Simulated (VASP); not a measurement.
# C (Cmme) in VASP: notebook

C is run at these levels: r2SCAN; tasks: single point.

Program: VASP 6.6.1. These are calculated values, not measurements. Logs are shortened: lines on timing, memory, paths and dates and some standing lists are left out, and cuts for length are marked.

## 1. The cell of the first run

It takes space group Cmme (No. 67, orthorhombic). The conventional cell has a = 2.516 Å, b = 4.358 Å, c = 7.348 Å, α = 90.00°, β = 90.00°, γ = 90.00°. C (site symmetry m) has 3 C at 1.45 Å within 1.9 Å.

## 2. Single point, r2SCAN

POSCAR reads:

```
C
1.0
    1.2580141833     -2.1789598540      0.0000000000
    1.2580141833      2.1789598540      0.0000000000
    0.0000000000      0.0000000000      7.3482964054
C
4
Direct
    0.0833800000      0.9166200000      0.7531400000
    0.5833800000      0.4166200000      0.2468600000
    0.9166200000      0.0833800000      0.2468600000
    0.4166200000      0.5833800000      0.7531400000
```

INCAR.step1 reads:

```
SYSTEM = C
PREC = Accurate ; ENCUT = 520
ISMEAR = 1 ; SIGMA = 0.1
LREAL = .FALSE. ; LASPH = .TRUE.
NELM = 100 ; NBANDS = 16
GGA = PE ; ALGO = Normal
EDIFF = 1E-4 ; LWAVE = .TRUE.
LCHARG = .FALSE.
```

INCAR.step2 reads:

```
SYSTEM = C
PREC = Accurate ; ENCUT = 520
EDIFF = 1E-7 ; ISMEAR = 1
SIGMA = 0.1 ; LREAL = .FALSE.
LASPH = .TRUE. ; NELM = 100
ALGO = Normal ; ISIF = 2
LWAVE = .FALSE. ; LCHARG = .FALSE.
METAGGA = R2SCAN ; LMIXTAU = .TRUE.
NBANDS = 16 ; ISTART = 1
```

KPOINTS reads:

```
Automatic mesh
0
G
  11 11 4
  0 0 0
```

Potentials or basis: VASP PAW PBE potentials, release 64 (C).

Run with:

```
$ cat potpaw_PBE.64/C/POTCAR > POTCAR
$ cp INCAR.step1 INCAR
$ mpirun -np 1 vasp_std > vasp.out
$ cp INCAR.step2 INCAR
$ mpirun -np 1 vasp_std > vasp.out
```

OUTCAR:

```text
SYSTEM = C
   PREC = Accurate
   ENCUT = 520
   EDIFF = 1E-7
   ISMEAR = 1
   LREAL = .FALSE.
   LASPH = .TRUE.
   NELM = 100
   ISIF = 2
   METAGGA = R2SCAN
   ISTART = 1

 ion  position               nearest neighbor table
   1  0.083  0.917  0.753-   4 1.45   4 1.45   4 1.45
   2  0.583  0.417  0.247-   3 1.45   3 1.45   3 1.45
   3  0.917  0.083  0.247-   2 1.45   2 1.45   2 1.45
   4  0.417  0.583  0.753-   1 1.45   1 1.45   1 1.45

  LATTYP: Found a hexagonal cell.
 ALAT       =     2.5160416791
 C/A-ratio  =     2.9205781711

  Lattice vectors:

 A1 = (   1.2580141833,  -2.1789598540,   0.0000000000)
 A2 = (   1.2580141833,   2.1789598540,   0.0000000000)
 A3 = (   0.0000000000,   0.0000000000,   7.3482964054)

Analysis of symmetry for initial positions (statically):
=====================================================================
 Subroutine PRICEL returns:
 Original cell was already a primitive cell.

 Routine SETGRP: Setting up the symmetry group for a
 hexagonal supercell.

 Subroutine GETGRP returns: Found  8 space group operations
 (whereof  4 operations were pure point group operations)
 out of a pool of 24 trial point group operations.

The static configuration has the point symmetry C_2h.
 The point group associated with its full space group is D_2h.

Analysis of symmetry for dynamics (positions and initial velocities):
=====================================================================
 Subroutine PRICEL returns:
 Original cell was already a primitive cell.

 Routine SETGRP: Setting up the symmetry group for a
 hexagonal supercell.

 Subroutine GETGRP returns: Found  8 space group operations
 (whereof  4 operations were pure point group operations)
 out of a pool of 24 trial point group operations.

The dynamic configuration has the point symmetry C_2h.
 The point group associated with its full space group is D_2h.

 Subroutine INISYM returns: Found  8 space group operations
 (whereof  4 operations are pure point group operations),
 and found     1 'primitive' translations

----------------------------------------------------------------------------------------

[... 92 lines left out ...]
   LSORBIT =      F    spin-orbit coupling
   LASPH  =      T    aspherical Exc in radial PAW
   ENCUT  =  520.0 eV  38.22 Ry    6.18 a.u.   4.68  4.68 13.66*2*pi/ulx,y,z
   NELM   =    100;   NELMIN=  2; NELMDL=  0     # of ELM steps
   EDIFF  = 0.1E-06   stopping-criterion for ELM
   LREAL  =      F    real-space projection
   EDIFFG = 0.1E-05   stopping-criterion for IOM
   NSW    =      0    number of steps for IOM
   IBRION =     -1    ionic relax: 0-MD 1-quasi-New 2-CG
   NFREE  =      0    steps in history (QN), initial steepest desc. (CG)
   ISIF   =      2    stress and relaxation
   ISYM   =      2    0-nonsym 1-usesym 2-fastsym
   POTIM  = 0.5000    time-step for ionic-motion
   TEBEG  =    0.0;   TEEND  =   0.0 temperature during run
   PSTRESS=    0.0 pullay stress
   NELECT =      16.0000    total number of electrons
   NUPDOWN=      -1.0000    fix difference up-down
   EMIN   =  10.00;   EMAX   =-10.00  energy-range for DOS
   EFERMI =   0.00;   METHOD = LEGACY
   ISMEAR =     1;   SIGMA  =   0.10  broadening in eV -4-tet -1-fermi 0-gaus
   EFERMI_NEDOS =   21; number of points for ismear=-14 and -15
   IALGO  =     38    algorithm
   IMIX   =      4    mixing-type and parameters
     AMIX     =   0.40;   BMIX     =  1.00
     AMIX_MAG =   1.60;   BMIX_MAG =  1.00
  volume/ion in A,a.u.               =      10.07        67.97
  Fermi-wavevector in a.u.,A,eV,Ry     =   1.203366  2.274032 19.702452  1.448089
  Thomas-Fermi vector in A             =   2.339121
   LORBIT       =      0    0 simple, 1 ext, 2 COOP (PROOUT), +10 PAW based schemes
   METAGGA = R2SCAN    functional components
   LHFCALC =     F    Hartree Fock is set to
   AEXX    =    0.0000 exact exchange contribution
   IVDW    =     0    specifies the selected vdW correction
   LEPSILON=     F    determine dielectric tensor
   LRPA    =     F    only Hartree local field effects (RPA)
 non-spin polarized calculation
 Methfessel and Paxton  Order N= 1 SIGMA  =   0.10
  energy-cutoff  :      520.00
  volume of cell :       40.29
 maximum number of plane-waves:      1119
   NGX =  9   NGY =  9   NGZ = 27

 number of electron      16.0000002 magnetization

 Free energy of the ion-electron system (eV)
  ---------------------------------------------------
  ext. energy  EPLUGINS =         0.00000000
  ---------------------------------------------------
  free energy    TOTEN  =       -39.60302861 eV

  energy without entropy =      -39.60306362  energy(sigma->0) =      -39.60304028

 E-fermi :   3.2684     XC(G=0): -10.3414

 val. band max:        3.1877441432   @ k =   0.3636   0.3636   0.0000
 cond. band min:       4.1453976158   @ k =   0.3636   0.2727   0.0000
 fundamental gap:      0.9576534726
 Fermi energy:         3.2683702473

 k-point     1 :       0.0000    0.0000    0.0000
  band No.  band energies     occupation
      1     -16.8092      2.00000
      2     -16.6616      2.00000
      3      -4.7320      2.00000
      4      -3.4473      2.00000
      5       0.2665      2.00000
      6       0.2721      2.00000
[... 433 lines left out ...]
      3     -10.0403      2.00000
      4      -9.9557      2.00000
      5      -3.7542      2.00000
      6      -3.7206      2.00000
[... 8 lines left out ...]
     15      16.4326      0.00000
     16      19.4025      0.00000

 [... further k-points ...]

------------------------ aborting loop because EDIFF is reached ----------------------------------------

  FORCE on cell =-STRESS in cart. coord.  units (eV):
  Direction    XX          YY          ZZ          XY          YZ          ZX
  --------------------------------------------------------------------------------------
  -------------------------------------------------------------------------------------
  Total       -6.2169500     -6.1950295     -0.1169404      0.0000000      0.0000000      0.0000000
  in kB     -247.2501309   -246.3783430     -4.6507569      0.0000000      0.0000000      0.0000000
  external PRESSURE =    -166.0930769 kB  Pullay stress =       0.0000000 kB

 VOLUME and BASIS-vectors are now :
 -----------------------------------------------------------------------------
  energy-cutoff  :      520.00
  volume of cell :       40.29
      direct lattice vectors                 reciprocal lattice vectors
     1.258014183 -2.178959854  0.000000000     0.397451799 -0.229467284  0.000000000
     1.258014183  2.178959854  0.000000000     0.397451799  0.229467284  0.000000000
     0.000000000  0.000000000  7.348296405     0.000000000  0.000000000  0.136085964

 POSITION                                       TOTAL-FORCE (eV/Angst)
 -----------------------------------------------------------------------------------
      1.25801      1.81560      5.53430         0.000000      0.035594     -0.005357
      1.25801     -0.36336      1.81400         0.000000      0.035594      0.005357
      1.25801     -1.81560      1.81400         0.000000     -0.035594      0.005357
      1.25801      0.36336      5.53430         0.000000     -0.035594     -0.005357
 -----------------------------------------------------------------------------------
    total drift:                               -0.000000     -0.000000     -0.000000

  FREE ENERGIE OF THE ION-ELECTRON SYSTEM (eV)
  ---------------------------------------------------
  free  energy   TOTEN  =       -39.6030286062 eV

  energy  without entropy=      -39.6030636237  energy(sigma->0) =      -39.60304028
```

OUTCAR.step1:

```text
SYSTEM = C
   PREC = Accurate
   ENCUT = 520
   ISMEAR = 1
   LREAL = .FALSE.
   LASPH = .TRUE.
[... 687 lines left out ...]
      1.25801     -0.36336      1.81400         0.000000      0.036555      0.006974
      1.25801     -1.81560      1.81400         0.000000     -0.036555      0.006974
      1.25801      0.36336      5.53430         0.000000     -0.036555     -0.006974
 -----------------------------------------------------------------------------------
    total drift:                               -0.000000     -0.000000     -0.000000

  FREE ENERGIE OF THE ION-ELECTRON SYSTEM (eV)
  ---------------------------------------------------
  free  energy   TOTEN  =       -36.7901583619 eV

  energy  without entropy=      -36.7901974309  energy(sigma->0) =      -36.79017138
```

Run time: 1.9 min. Hardware: 1 thread of Intel Xeon 6975P-C (Granite Rapids), shared host; peak memory 0.18 GiB.

Results:

```
Free energy   : -39.6030 eV
Pressure      : -16.6 GPa
Largest force : 0.036 eV/Å
```

Forces in eV/Å, atoms in the order of the input:
```
C    0.000  0.036 -0.005
C    0.000  0.036  0.005
C    0.000 -0.036  0.005
C    0.000 -0.036 -0.005
```

Caveat: the stress differs along the axes, from -25 to -0 GPa; the PAW data sets were made with another functional, which shifts forces and pressure a little.

## 3. Single point, r2SCAN

This run uses another cell than the first one, of 10.31 Å³/atom.

POSCAR reads:

```
C
1.0
    1.2676915958     -2.1957217424      0.0000000000
    1.2676915958      2.1957217424      0.0000000000
    0.0000000000      0.0000000000      7.4048239838
C
4
Direct
    0.0833800000      0.9166200000      0.7531400000
    0.5833800000      0.4166200000      0.2468600000
    0.9166200000      0.0833800000      0.2468600000
    0.4166200000      0.5833800000      0.7531400000
```

INCAR.step1 reads:

```
SYSTEM = C
  PREC = Accurate
  ENCUT = 520
  ISMEAR = 1
  SIGMA = 0.1
  LREAL = .FALSE.
  LASPH = .TRUE.
  NELM = 80
  NBANDS = 16
  GGA = PE
  ALGO = Normal
  EDIFF = 1E-4
  LWAVE = .TRUE.
  LCHARG = .FALSE.
```

INCAR.step2 reads:

```
SYSTEM = C
  PREC = Accurate
  ENCUT = 520
  EDIFF = 1E-6
  ISMEAR = 1
  SIGMA = 0.1
  LREAL = .FALSE.
  LASPH = .TRUE.
  NELM = 80
  ALGO = Normal
  ISIF = 2
  LWAVE = .FALSE.
  LCHARG = .TRUE.
  METAGGA = R2SCAN
  LMIXTAU = .TRUE.
  LELF = .TRUE.
  LVHAR = .TRUE.
  NBANDS = 16
  ISTART = 1
```

KPOINTS is that of step 2.

Potentials or basis: VASP PAW PBE potentials, release 64 (C).

Run with:

```
$ cat potpaw_PBE.64/C/POTCAR > POTCAR
$ cp INCAR.step1 INCAR
$ mpirun -np 1 vasp_std > vasp.out
$ cp INCAR.step2 INCAR
$ mpirun -np 1 vasp_std > vasp.out
```

It took 98 s on 1 thread of Intel Xeon 6975P-C (Granite Rapids), shared host; peak memory 0.18 GiB.

The run converged. Its results:

```
Free energy   : -39.4932 eV
Pressure      : -21.2 GPa
Largest force : 0.034 eV/Å
```

Forces in eV/Å, atoms in the order of the input:
```
C    0.000  0.034 -0.005
C    0.000  0.034  0.005
C    0.000 -0.034  0.005
C    0.000 -0.034 -0.005
```

Stress tensor (GPa, compression positive):
```
-31.49   0.00   0.00
  0.00 -31.42   0.00
  0.00   0.00  -0.54
```

Caveat: the stress differs along the axes, from -31 to -1 GPa; the PAW data sets were made with another functional, which shifts forces and pressure a little.
